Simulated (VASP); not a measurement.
Wanted: the native input for a VASP 6.6.1 run.

| Quantity | Value |
| --- | --- |
| Task | single point |
| Functional | LDA |
| Potentials or basis | VASP PAW LDA potentials, release 64 (C) |
| Cutoff | 600 eV |
| k mesh | 9 × 9 × 3 |
| Occupations | fermi-dirac, width 0.05 eV |
| Spin | no spin polarisation |
| Dipole correction | no |
| Further INCAR settings | ALGO = Normal; EDIFF = 1e-06; NBANDS = 26 |

The structure of C lies in POSCAR:

```
C
1.0
    2.4899317884      0.0000000000      0.0000000000
   -1.2449658942      2.1563441824      0.0000000000
    0.0000000000      0.0000000000      8.2146761734
C
8
Direct
    0.0000000000      0.0000000000      0.0929349098
    0.0000000000      0.0000000000      0.5929349098
    0.0000000000      0.0000000000      0.4070650902
    0.0000000000      0.0000000000      0.9070650902
    0.3333333333      0.6666666667      0.1555373376
    0.6666666667      0.3333333333      0.6555373376
    0.3333333333      0.6666666667      0.3444626624
    0.6666666667      0.3333333333      0.8444626624
```

One way to write it, as run:

INCAR

```
ALGO     = Normal         # electronic algorithm
EDIFF    = 1E-6           # SCF threshold, eV
ENCUT    = 600            # plane-wave cutoff, eV
GGA_COMPAT= F            
ISIF     = 2              # what is computed and relaxed
ISMEAR   = -1             # smearing method
LASPH    = T              # aspherical terms in the spheres
LCHARG   = T              # write CHGCAR
LELF     = T              # ELF
LREAL    = F              # projectors in reciprocal space
LVHAR    = T            
LWAVE    = F              # write WAVECAR
NBANDS   = 26             # bands
NELM     = 120            # most SCF steps
PREC     = Accurate       # precision mode
SIGMA    = 0.05           # smearing width, eV
```

KPOINTS

```
k-points
0
Gamma
  9 9 3
```

Potentials or basis: VASP PAW LDA potentials, release 64 (C).

Launch:

```bash
$ cat potpaw_LDA.64/C/POTCAR > POTCAR
$ mpirun -np 1 vasp_std > vasp.out
```

It gave:

- Pressure: 0.8 GPa
- Largest force: 0.007 eV/Å
- Band gap on the k mesh: 4.60 eV (least direct gap 5.32 eV)

Run time: 19 s on 1 thread of Intel Xeon 8481C, with other jobs on the host, peak memory 0.15 GiB.
